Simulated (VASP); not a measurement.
## Li: single point with r2SCAN+rVV10

The system is Li.

```
Li
1.0
     0.00000    1.95801    1.95801
     1.95801    0.00000    1.95801
     1.95801    1.95801    0.00000
Li
1
Cartesian
  0.0000 0.0000 0.0000
```

This isn't the form of Li at room conditions, which is bcc.

```yaml
Program: VASP 6.6.1
Task: single point
Functional: r2SCAN
Dispersion: rVV10
Potentials_or_basis: VASP PAW PBE potentials, release 64 (Li_sv)
Cutoff: 830 eV
k_mesh: 18 × 18 × 18
Occupations: gaussian, width 0.1 eV
Spin: no spin polarisation
Dipole_correction: no
Further_INCAR_settings: ALGO = Normal; EDIFF = 1e-06; NBANDS = 8
```

```
Pressure               : 7.6 GPa
Band gap on the k mesh : zero (an odd number of electrons rules out a gap without spin polarisation)
```

Levels at points of the mesh, in eV from the Fermi level:
```
           k point  band 1  band 2  band 3  band 4  band 5
(0.00, 0.00, 0.00)  -47.67   -4.21   19.69   19.69   19.69
(0.50, 0.00, 0.00)  -47.61   -0.17    4.38   17.26   17.26
(0.50, 0.50, 0.00)  -47.60    1.93    6.26   11.30   11.30
```

Wall time 6.8 min on 1 thread of Intel Xeon 8481C (shared host), peak memory 0.28 GiB.

Caveat: the cell stands under pressure; the PAW data sets were made with another functional, which shifts forces and pressure a little.
